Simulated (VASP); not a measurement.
# KZnF3 (Pm-3m) in VASP: a series of runs

Runs on KZnF3. Level: r2SCAN. Tasks: single point.

Everything below comes from runs of VASP 6.6.1. Logs are shortened: lines on timing, memory, paths and dates and some standing lists are left out, and cuts for length are marked.

**1. The cell of the first run**

Symmetry: Pm-3m, No. 221, cubic system. Conventional cell: a = 3.964 Å, b = 3.964 Å, c = 3.964 Å, α = 90.00°, β = 90.00°, γ = 90.00°. K (site symmetry m-3m) has 12 F at 2.80 Å and 8 Zn at 3.43 Å within 3.7 Å. Within 2.6 Å of Zn (site symmetry m-3m) lie 6 F at 1.98 Å. F (site symmetry 4/mmm) has 2 Zn at 1.98 Å within 2.6 Å.

**2. Single point, r2SCAN (12.45 Å³/atom)**

POSCAR

```
KZnF3
1.0
    3.9635700631      0.0000000000      0.0000000000
    0.0000000000      3.9635700631      0.0000000000
    0.0000000000      0.0000000000      3.9635700631
K Zn F
1 1 3
Direct
    0.0000000000      0.0000000000      0.0000000000
    0.5000000000      0.5000000000      0.5000000000
    0.5000000000      0.5000000000      0.0000000000
    0.0000000000      0.5000000000      0.5000000000
    0.5000000000      0.0000000000      0.5000000000
```

INCAR.step1

```
ALGO = Normal ; EDIFF = 1E-5
ENCUT = 660 ; GGA = PE
GGA_COMPAT = False ; ISMEAR = 0
LASPH = True ; LCHARG = False
LREAL = False ; LWAVE = True
NBANDS = 29 ; NELM = 120
PREC = Accurate ; SIGMA = 0.01
```

INCAR.step2

```
ALGO = Normal ; EDIFF = 1E-6
ENCUT = 660 ; GGA_COMPAT = False
ISIF = 2 ; ISMEAR = 0
ISTART = 1 ; LASPH = True
LCHARG = False ; LMIXTAU = True
LREAL = False ; LWAVE = False
METAGGA = R2SCAN ; NBANDS = 29
NELM = 120 ; PREC = Accurate
SIGMA = 0.01
```

KPOINTS

```
k-points
0
Gamma
  6 6 6
```

Potentials or basis: VASP PAW PBE potentials, release 64 (K_sv, Zn, F).

Command:

```bash
$ cat potpaw_PBE.64/K_sv/POTCAR potpaw_PBE.64/Zn/POTCAR potpaw_PBE.64/F/POTCAR > POTCAR
$ cp INCAR.step1 INCAR
$ mpirun -np 1 vasp_std > vasp.out
$ cp INCAR.step2 INCAR
$ mpirun -np 1 vasp_std > vasp.out
```

OUTCAR:

```text
EDIFF = 1E-6
   ENCUT = 660
   ISIF = 2
   ISMEAR = 0
   ISTART = 1
   LASPH = True
   LREAL = False
   METAGGA = R2SCAN
   NELM = 120
   PREC = Accurate

 ion  position               nearest neighbor table
   1  0.000  0.000  0.000-   3 2.80   4 2.80   5 2.80   4 2.80   5 2.80   3 2.80   4 2.80   4 2.80
                             3 2.80   5 2.80   5 2.80   3 2.80
   2  0.500  0.500  0.500-   3 1.98   4 1.98   5 1.98   3 1.98   5 1.98   4 1.98
   3  0.500  0.500  0.000-   2 1.98   2 1.98   1 2.80   1 2.80   1 2.80   1 2.80
   4  0.000  0.500  0.500-   2 1.98   2 1.98   1 2.80   1 2.80   1 2.80   1 2.80
   5  0.500  0.000  0.500-   2 1.98   2 1.98   1 2.80   1 2.80   1 2.80   1 2.80

  LATTYP: Found a simple cubic cell.
 ALAT       =     3.9635700631

  Lattice vectors:

 A1 = (   3.9635700631,   0.0000000000,   0.0000000000)
 A2 = (   0.0000000000,   3.9635700631,   0.0000000000)
 A3 = (   0.0000000000,   0.0000000000,   3.9635700631)

Analysis of symmetry for initial positions (statically):
=====================================================================
 Subroutine PRICEL returns:
 Original cell was already a primitive cell.

 Routine SETGRP: Setting up the symmetry group for a
 simple cubic supercell.

 Subroutine GETGRP returns: Found 48 space group operations
 (whereof 48 operations were pure point group operations)
 out of a pool of 48 trial point group operations.

The static configuration has the point symmetry O_h .

Analysis of symmetry for dynamics (positions and initial velocities):
=====================================================================
 Subroutine PRICEL returns:
 Original cell was already a primitive cell.

 Routine SETGRP: Setting up the symmetry group for a
 simple cubic supercell.

 Subroutine GETGRP returns: Found 48 space group operations
 (whereof 48 operations were pure point group operations)
 out of a pool of 48 trial point group operations.

The dynamic configuration has the point symmetry O_h .

 Subroutine INISYM returns: Found 48 space group operations
 (whereof 48 operations are pure point group operations),
 and found     1 'primitive' translations

----------------------------------------------------------------------------------------

                                     Primitive cell

  volume of cell :      62.2672

  direct lattice vectors                    reciprocal lattice vectors
     3.963570063  0.000000000  0.000000000     0.252297798  0.000000000  0.000000000
     0.000000000  3.963570063  0.000000000     0.000000000  0.252297798  0.000000000
     0.000000000  0.000000000  3.963570063     0.000000000  0.000000000  0.252297798

  length of vectors
     3.963570063  3.963570063  3.963570063     0.252297798  0.252297798  0.252297798

  position of ions in fractional coordinates (direct lattice)
     0.000000000  0.000000000  0.000000000
     0.500000000  0.500000000  0.500000000
     0.500000000  0.500000000  0.000000000
     0.000000000  0.500000000  0.500000000
     0.500000000  0.000000000  0.500000000

  ion indices of the primitive-cell ions
   primitive index   ion index
                 1           1
                 2           2
                 3           3
                 4           4
                 5           5

----------------------------------------------------------------------------------------

 KPOINTS: k-points

Automatic generation of k-mesh.
 Grid dimensions read from file:
 generate k-points for:    6    6    6

 Generating k-lattice:

  Cartesian coordinates                     Fractional coordinates (reciprocal lattice)
     0.042049633  0.000000000  0.000000000     0.166666667  0.000000000  0.000000000
     0.000000000  0.042049633  0.000000000     0.000000000  0.166666667  0.000000000
     0.000000000  0.000000000  0.042049633     0.000000000  0.000000000  0.166666667

  Length of vectors
     0.042049633  0.042049633  0.042049633

  Shift w.r.t. Gamma in fractional coordinates (k-lattice)
     0.000000000  0.000000000  0.000000000

 Subroutine IBZKPT returns following result:
 ===========================================

 Found     20 irreducible k-points:

 Following reciprocal coordinates:
            Coordinates               Weight
  0.000000  0.000000  0.000000      1.000000
  0.166667  0.000000  0.000000      6.000000
  0.333333  0.000000  0.000000      6.000000
  0.500000  0.000000  0.000000      3.000000
  0.166667  0.166667  0.000000     12.000000
  0.333333  0.166667  0.000000     24.000000
[... 12 lines left out ...]
  0.500000  0.500000  0.333333      6.000000
  0.500000  0.500000  0.500000      1.000000
   k-points           NKPTS =     20   k-points in BZ     NKDIM =     20   number of bands    NBANDS=     29
   number of dos      NEDOS =    301   number of ions     NIONS =      5
   total plane-waves  NPLWV =  46656
   dimension x,y,z NGX =    36 NGY =   36 NGZ =   36
   dimension x,y,z NGXF=    72 NGYF=   72 NGZF=   72
   ions per type =               1   1   3
   NGX,Y,Z   is equivalent  to a cutoff of  15.10, 15.10, 15.10 a.u.
   NGXF,Y,Z  is equivalent  to a cutoff of  30.20, 30.20, 30.20 a.u.
 SYSTEM =  unknown system
   PREC   = accura    normal or accurate (medium, high low for compatibility)
   ISTART =      1    job   : 0-new  1-cont  2-samecut
   ICHARG =      0    charge: 1-file 2-atom 10-const
   ISPIN  =      1    spin polarized calculation?
   LNONCOLLINEAR =      F non collinear calculations
   LSORBIT =      F    spin-orbit coupling
   LASPH  =      T    aspherical Exc in radial PAW
   ENCUT  =  660.0 eV  48.51 Ry    6.96 a.u.   8.30  8.30  8.30*2*pi/ulx,y,z
   NELM   =    120;   NELMIN=  2; NELMDL=  0     # of ELM steps
   EDIFF  = 0.1E-05   stopping-criterion for ELM
   LREAL  =      F    real-space projection
   EDIFFG = 0.1E-04   stopping-criterion for IOM
   NSW    =      0    number of steps for IOM
   IBRION =     -1    ionic relax: 0-MD 1-quasi-New 2-CG
   NFREE  =      0    steps in history (QN), initial steepest desc. (CG)
   ISIF   =      2    stress and relaxation
   ISYM   =      2    0-nonsym 1-usesym 2-fastsym
   POTIM  = 0.5000    time-step for ionic-motion
   TEBEG  =    0.0;   TEEND  =   0.0 temperature during run
   PSTRESS=    0.0 pullay stress
   NELECT =      42.0000    total number of electrons
   NUPDOWN=      -1.0000    fix difference up-down
   EMIN   =  10.00;   EMAX   =-10.00  energy-range for DOS
   EFERMI =   0.00;   METHOD = LEGACY
   ISMEAR =     0;   SIGMA  =   0.01  broadening in eV -4-tet -1-fermi 0-gaus
   EFERMI_NEDOS =   21; number of points for ismear=-14 and -15
   IALGO  =     38    algorithm
   IMIX   =      4    mixing-type and parameters
     AMIX     =   0.40;   BMIX     =  1.00
     AMIX_MAG =   1.60;   BMIX_MAG =  1.00
  volume/ion in A,a.u.               =      12.45        84.04
  Fermi-wavevector in a.u.,A,eV,Ry     =   1.435725  2.713128 28.045791  2.061307
  Thomas-Fermi vector in A             =   2.554992
   LORBIT       =      0    0 simple, 1 ext, 2 COOP (PROOUT), +10 PAW based schemes
   METAGGA = R2SCAN    functional components
   LHFCALC =     F    Hartree Fock is set to
   AEXX    =    0.0000 exact exchange contribution
   IVDW    =     0    specifies the selected vdW correction
   LEPSILON=     F    determine dielectric tensor
   LRPA    =     F    only Hartree local field effects (RPA)
 non-spin polarized calculation
 Gauss-broadening in eV      SIGMA  =   0.01
  energy-cutoff  :      660.00
  volume of cell :       62.27
 maximum number of plane-waves:      2440
 NGX is ok and might be reduce to    36

 number of electron      42.0000022 magnetization

 Free energy of the ion-electron system (eV)
  ---------------------------------------------------
  ext. energy  EPLUGINS =         0.00000000
  ---------------------------------------------------
  free energy    TOTEN  =       -38.28357198 eV

  energy without entropy =      -38.28357198  energy(sigma->0) =      -38.28357198

 E-fermi :  -0.4411     XC(G=0): -10.8421

 val. band max:       -0.5284714394   @ k =   0.5000   0.5000   0.5000
 cond. band min:       4.2284100508   @ k =   0.0000   0.0000   0.0000
 fundamental gap:      4.7568814902
 Fermi energy:        -0.4410611000

 k-point     1 :       0.0000    0.0000    0.0000
  band No.  band energies     occupation
      1     -28.9788      2.00000
      2     -23.9648      2.00000
      3     -23.2822      2.00000
      4     -23.2822      2.00000
      5     -11.7103      2.00000
      6     -11.7103      2.00000
[... 21 lines left out ...]
     28      11.0572      0.00000
     29      15.0893      0.00000

 k-point     2 :       0.1667    0.0000    0.0000
  band No.  band energies     occupation
      1     -28.9705      2.00000
      2     -23.9317      2.00000
      3     -23.3151      2.00000
      4     -23.2803      2.00000
      5     -11.7056      2.00000
      6     -11.6955      2.00000
[... 21 lines left out ...]
     28      11.1356      0.00000
     29      14.8066      0.00000

 k-point     3 :       0.3333    0.0000    0.0000
  band No.  band energies     occupation
      1     -28.9538      2.00000
      2     -23.8542      2.00000
      3     -23.3919      2.00000
      4     -23.2763      2.00000
      5     -11.6961      2.00000
      6     -11.6654      2.00000
[... 21 lines left out ...]
     28      11.3064      0.00000
     29      14.1580      0.00000

 k-point     4 :       0.5000    0.0000    0.0000
  band No.  band energies     occupation
      1     -28.9454      2.00000
      2     -23.8052      2.00000
      3     -23.4405      2.00000
      4     -23.2743      2.00000
      5     -11.6913      2.00000
      6     -11.6502      2.00000
[... 469 lines left out ...]
     28      12.9074      0.00000
     29      13.0915      0.00000

 k-point    19 :       0.5000    0.5000    0.3333
  band No.  band energies     occupation
      1     -28.9121      2.00000
      2     -23.4660      2.00000
      3     -23.4487      2.00000
      4     -23.4487      2.00000
      5     -11.8794      2.00000
      6     -11.8794      2.00000
[... 21 lines left out ...]
     28      12.9539      0.00000
     29      13.4937      0.00000

 k-point    20 :       0.5000    0.5000    0.5000
  band No.  band energies     occupation
      1     -28.9086      2.00000
      2     -23.4440      2.00000
      3     -23.4440      2.00000
      4     -23.4440      2.00000
      5     -11.9107      2.00000
      6     -11.9107      2.00000
[... 21 lines left out ...]
     28      12.8950      0.00000
     29      14.0932      0.00000

------------------------ aborting loop because EDIFF is reached ----------------------------------------

  FORCE on cell =-STRESS in cart. coord.  units (eV):
  Direction    XX          YY          ZZ          XY          YZ          ZX
  --------------------------------------------------------------------------------------
  -------------------------------------------------------------------------------------
  Total        2.4625350      2.4625350      2.4625350     -0.0000000     -0.0000000      0.0000000
  in kB       63.3626564     63.3626564     63.3626564     -0.0000000     -0.0000000      0.0000000
  external PRESSURE =      63.3626564 kB  Pullay stress =       0.0000000 kB

 VOLUME and BASIS-vectors are now :
 -----------------------------------------------------------------------------
  energy-cutoff  :      660.00
  volume of cell :       62.27
      direct lattice vectors                 reciprocal lattice vectors
     3.963570063  0.000000000  0.000000000     0.252297798  0.000000000  0.000000000
     0.000000000  3.963570063  0.000000000     0.000000000  0.252297798  0.000000000
     0.000000000  0.000000000  3.963570063     0.000000000  0.000000000  0.252297798

 POSITION                                       TOTAL-FORCE (eV/Angst)
 -----------------------------------------------------------------------------------
      0.00000      0.00000      0.00000         0.000000      0.000000      0.000000
      1.98179      1.98179      1.98179         0.000000      0.000000      0.000000
      1.98179      1.98179      0.00000         0.000000      0.000000      0.000000
      0.00000      1.98179      1.98179         0.000000      0.000000      0.000000
      1.98179      0.00000      1.98179         0.000000      0.000000      0.000000
 -----------------------------------------------------------------------------------
    total drift:                                0.000000      0.000000      0.000000

  FREE ENERGIE OF THE ION-ELECTRON SYSTEM (eV)
  ---------------------------------------------------
  free  energy   TOTEN  =       -38.2835719781 eV

  energy  without entropy=      -38.2835719781  energy(sigma->0) =      -38.28357198
```

It took 3.6 min on 1 thread of Intel Xeon 8481C, shared host; peak memory 0.24 GiB.

Results:

- Free energy: -38.2836 eV
- Pressure: 6.3 GPa
- Band gap on the k mesh: 4.76 eV (least direct gap 7.15 eV)

Caveat: the cell stands under pressure; the PAW data sets were made with another functional, which shifts forces and pressure a little. r2SCAN opens gaps a little over a GGA but as a rule still falls short of measured ones.

**3. Single point, r2SCAN (13.65 Å³/atom)**

This run uses another cell than the first one, of 13.65 Å³/atom.

Edit POSCAR of step 2 so:

```diff
@@ -2,5 +2,5 @@
 1.0
-    3.9635700631      0.0000000000      0.0000000000
-    0.0000000000      3.9635700631      0.0000000000
-    0.0000000000      0.0000000000      3.9635700631
+    4.0862317746      0.0000000000      0.0000000000
+    0.0000000000      4.0862317746      0.0000000000
+    0.0000000000      0.0000000000      4.0862317746
 K Zn F
```

INCAR.step1

```
PREC     = Accurate       # precision mode
ENCUT    = 660            # plane-wave cutoff, eV
ISMEAR   = 0              # smearing method
SIGMA    = 0.01           # smearing width, eV
LREAL    = F              # projectors in reciprocal space
LASPH    = T              # aspherical terms in the spheres
NELM     = 120            # most SCF steps
NBANDS   = 29             # bands
GGA      = PE             # functional
ALGO     = Normal         # electronic algorithm
EDIFF    = 1E-5           # SCF threshold, eV
LWAVE    = T              # write WAVECAR
LCHARG   = F              # write CHGCAR
GGA_COMPAT= F
```

INCAR.step2

```
PREC     = Accurate       # precision mode
ENCUT    = 660            # plane-wave cutoff, eV
EDIFF    = 1E-6           # SCF threshold, eV
ISMEAR   = 0              # smearing method
SIGMA    = 0.01           # smearing width, eV
LREAL    = F              # projectors in reciprocal space
LASPH    = T              # aspherical terms in the spheres
NELM     = 120            # most SCF steps
ALGO     = Normal         # electronic algorithm
ISIF     = 2              # what is computed and relaxed
LWAVE    = F              # write WAVECAR
LCHARG   = F              # write CHGCAR
METAGGA  = R2SCAN         # meta-GGA
LMIXTAU  = T            
NBANDS   = 29             # bands
ISTART   = 1            
GGA_COMPAT= F
```

KPOINTS

```
regular mesh
0
Gamma
  6 6 6
```

Potentials or basis: VASP PAW PBE potentials, release 64 (K_sv, Zn, F).

Command:

```bash
$ cat potpaw_PBE.64/K_sv/POTCAR potpaw_PBE.64/Zn/POTCAR potpaw_PBE.64/F/POTCAR > POTCAR
$ cp INCAR.step1 INCAR
$ mpirun -np 1 vasp_std > vasp.out
$ cp INCAR.step2 INCAR
$ mpirun -np 1 vasp_std > vasp.out
```

Run time: 2.9 min. Hardware: 1 thread of Intel Xeon (Emerald Rapids), shared host; peak memory 0.25 GiB.

It converged, with:

```
Free energy            : -38.3626 eV
Pressure               : -2.2 GPa
Band gap on the k mesh : 4.51 eV (least direct gap 6.34 eV)
```

Levels at points of the mesh, in eV from the valence-band top:
```
           k point  band 19  band 20  band 21  band 22  band 23  band 24
(0.00, 0.00, 0.00)    -1.82    -1.82    -1.82     4.51     9.42     9.42
(0.50, 0.00, 0.00)    -1.68    -1.68    -1.50     7.22     9.01    10.36
(0.50, 0.50, 0.00)    -1.76    -1.49     0.00     8.72    10.84    10.91
(0.50, 0.50, 0.50)    -1.47     0.00     0.00     9.24     9.24     9.24
```

Caveat: the PAW data sets were made with another functional, which shifts forces and pressure a little.

**4. Single point, r2SCAN**

This run uses another cell than the first one, of 13.25 Å³/atom.

Edit POSCAR of step 3 so:

```diff
@@ -2,5 +2,5 @@
 1.0
-    4.0862317746      0.0000000000      0.0000000000
-    0.0000000000      4.0862317746      0.0000000000
-    0.0000000000      0.0000000000      4.0862317746
+    4.0461680987      0.0000000000      0.0000000000
+    0.0000000000      4.0461680987      0.0000000000
+    0.0000000000      0.0000000000      4.0461680987
 K Zn F
```

INCAR.step1

```
PREC = Accurate
ENCUT = 660
ISMEAR = 0
SIGMA = 0.01
LREAL = False
LASPH = True
NELM = 120
NBANDS = 29
GGA = PE
ALGO = Normal
EDIFF = 1E-5
LWAVE = True
LCHARG = False
GGA_COMPAT = False
```

INCAR.step2

```
PREC = Accurate
ENCUT = 660
EDIFF = 1E-6
ISMEAR = 0
SIGMA = 0.01
LREAL = False
LASPH = True
NELM = 120
ALGO = Normal
ISIF = 2
LWAVE = False
LCHARG = False
METAGGA = R2SCAN
LMIXTAU = True
NBANDS = 29
ISTART = 1
GGA_COMPAT = False
```

KPOINTS is that of step 3.

Command:

```bash
$ cat potpaw_PBE.64/K_sv/POTCAR potpaw_PBE.64/Zn/POTCAR potpaw_PBE.64/F/POTCAR > POTCAR
$ cp INCAR.step1 INCAR
$ mpirun -np 1 vasp_std > vasp.out
$ cp INCAR.step2 INCAR
$ mpirun -np 1 vasp_std > vasp.out
```

Wall time 2.8 min (1 thread of Intel Xeon (Emerald Rapids), shared host); peak memory 0.25 GiB.

The run converged. Its results:

| Quantity | Value |
| --- | --- |
| Free energy | -38.3704 eV |
| Pressure | 0.2 GPa |
| Band gap on the k mesh | 4.59 eV (least direct gap 6.59 eV) |

Levels at points of the mesh, in eV from the valence-band top:
```csv
k point,band 19,band 20,band 21,band 22,band 23,band 24
"(0.00, 0.00, 0.00)",-2.00,-2.00,-2.00,4.59,9.29,9.29
"(0.50, 0.00, 0.00)",-1.80,-1.80,-1.51,7.37,9.03,10.27
"(0.50, 0.50, 0.00)",-1.88,-1.66,0.00,8.85,10.82,11.02
"(0.50, 0.50, 0.50)",-1.65,0.00,0.00,9.20,9.20,9.20
```

Caveat: the PAW data sets were made with another functional, which shifts forces and pressure a little. r2SCAN opens gaps a little over a GGA but as a rule still falls short of measured ones.

**5. Overview**

| cell | gap on the mesh (eV) | pressure (GPa) |
| --- | --- | --- |
| a = 3.964 Å, 5 atoms | 4.76 | 6.3 |
| a = 4.086 Å, 5 atoms | 4.51 | -2.2 |
| a = 4.046 Å, 5 atoms | 4.59 | 0.2 |

Alike in all rows: task single point; level r2SCAN; potentials or basis VASP PAW PBE potentials, release 64 (K_sv, Zn, F); no spin polarisation; k mesh 6 × 6 × 6; cutoff (eV) 660; smearing gaussian 0.01 eV.

Caveats: the PAW data sets were made with another functional, which shifts forces and pressure a little; the cell stands under pressure (at least some runs).

Total energies depend on the potentials used, so only differences within one code and one set of settings carry meaning.
